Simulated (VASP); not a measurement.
Input of a VASP 6.6.1 run:

The input INCAR:

```
SYSTEM = BP
PREC = Accurate ; ENCUT = 420
EDIFF = 1E-6 ; ISMEAR = 0
SIGMA = 0.02 ; LREAL = .False.
LASPH = .True. ; NELM = 120
ALGO = Normal ; ISIF = 2
LWAVE = .False. ; LCHARG = .False.
LDIPOL = .True. ; IDIPOL = 3
DIPOL = 0.5 0.5 0.500 ; NBANDS = 11
GGA_COMPAT = .False. ; NELMDL = -8
```

KPOINTS

```
regular mesh
0
Gamma
  12 12 1
  0 0 0
```

The input POSCAR:

```
BP
1.0
    3.3700000000      0.0000000000      0.0000000000
   -1.6850000000      2.9185056107      0.0000000000
    0.0000000000      0.0000000000     28.0000000000
B P
1 1
Direct
    0.3333333333      0.6666666667      0.5076607143
    0.6666666667      0.3333333333      0.4923392857
```

Potentials or basis: VASP PAW LDA potentials, release 64 (B, P).

Launch:

```sh
$ cat potpaw_LDA.64/B/POTCAR potpaw_LDA.64/P/POTCAR > POTCAR
$ mpirun -np 1 vasp_std > vasp.out
```

Question: Estimate the band gap on the k mesh.

Answer: 1.17 eV.

Question: Estimate the largest force.

Answer: 1.781 eV/Å.

Forces in eV/Å, atoms in the order of the input:
```
B    0.000  0.000 -1.781
P    0.000  0.000  1.781
```

Timing: the LDA single point behind this (2 atoms in its input) took 90 s (wall time) on one MPI rank of Intel Xeon 8481C. The host was shared, so the time is rough.
